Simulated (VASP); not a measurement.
Write the native input for VASP 6.6.1 that does the following.

* Task: single point
* Functional: LDA
* Potentials or basis: VASP PAW LDA potentials, release 64 (Al, Co)
* Cutoff: 520 eV
* k mesh: 12 × 9 × 17
* Occupations: gaussian, width 0.1 eV
* Spin: no spin polarisation
* Dipole correction: no
* Further INCAR settings: ALGO = Fast; EDIFF = 1e-07; NBANDS = 13; ISYM = 0

The structure of AlCo lies in POSCAR:

```
AlCo
1.0
    2.7937192601      0.0000000000      0.0000000000
    0.0000000000      3.9509156671      0.0000000000
    0.0000000000      1.9754578336      1.9754578336
Al Co
1 1
Direct
    0.0000000000      0.0000000000      0.0000000000
    0.5000000000      0.5000000000      0.0000000000
```

One way to write it, as run:

INCAR

```
SYSTEM = AlCo
PREC     = Accurate       ! precision mode
ENCUT    = 520            ! plane-wave cutoff, eV
EDIFF    = 1E-7           ! SCF threshold, eV
ISMEAR   = 0              ! smearing method
SIGMA    = 0.1            ! smearing width, eV
LREAL    = .False.        ! projectors in reciprocal space
LASPH    = .True.         ! aspherical terms in the spheres
NELM     = 60             ! most SCF steps
ALGO     = Fast           ! electronic algorithm
ISIF     = 2              ! what is computed and relaxed
LWAVE    = .False.        ! write WAVECAR
LCHARG   = .True.         ! write CHGCAR
LELF     = .True.         ! ELF
LVHAR    = .True.       
NBANDS   = 13             ! bands
ISYM     = 0
```

KPOINTS

```
regular mesh
0
Gamma
  12 9 17
  0 0 0
```

Potentials or basis: VASP PAW LDA potentials, release 64 (Al, Co).

The run is started by

```bash
$ cat potpaw_LDA.64/Al/POTCAR potpaw_LDA.64/Co/POTCAR > POTCAR
$ mpirun -np 1 vasp_std > vasp.out
```

It gave:

The pressure is 0.3 GPa and the band gap on the k mesh is zero (bands 6 and 7 overlap by 2.53 eV).

Caveat: the run has no spin polarisation.

It took 6.8 min on 1 thread of AMD EPYC 7R43 64-Core Processor (Zen 3), with other jobs on the host, peak memory 0.34 GiB.
